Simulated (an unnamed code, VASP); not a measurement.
## TiCd in VASP and in the unnamed code

```xyz
4
Lattice="2.9610 0.0000 0.0000 0.0000 2.9610 0.0000 0.0000 0.0000 9.1296" Properties=species:S:1:pos:R:3 pbc="T T T"
Ti    0.0000    1.4805    5.5508
Ti    1.4805    0.0000    3.5788
Cd    0.0000    1.4805    1.1868
Cd    1.4805    0.0000    7.9428
```

Change from the starting cell: volume scaled by 1.06.

Alike in both runs: task single point; functional PBEsol; k mesh 11 × 11 × 4; occupations fermi-dirac, width 0.08 eV; no spin polarisation.

|  | VASP | unnamed code |
| --- | --- | --- |
| version | VASP 6.6.1 | unnamed code |
| potentials or method | VASP PAW PBE potentials, release 64 (Ti_sv, Cd), cutoff 520 eV | all-electron LAPW, scalar-relativistic |

The unnamed code gave:

* pressure (GPa): -7.6
* traceless stress, the component that is largest in VASP (GPa): 0.27
* rms of the force components (eV/Å): 0.110

**Question.** What did VASP give for the same quantities?

**Answer.** Pressure (GPa): -7.4; traceless stress, the component that is largest in VASP (GPa): 0.24; rms of the force components (eV/Å): 0.115.

VASP's potentials were made for PBE, not for PBEsol. Atom by atom the forces differ by 0.007 eV/Å (rms over components). The unnamed code ran all-electron here, and VASP with PAW potentials.

How long it took:

- unnamed code: 68 s of wall time on 1 thread of an Arm Neoverse V1, started by `dft run input.yaml --threads 1 --pin off --max-ram 4096MiB --backend cpu --events-out ev --progress --plain --runs-dir out`.

Each time is that of a single run on a host shared with other jobs, which can slow it. A time includes anything else that the run computed. The unnamed code was a development build.
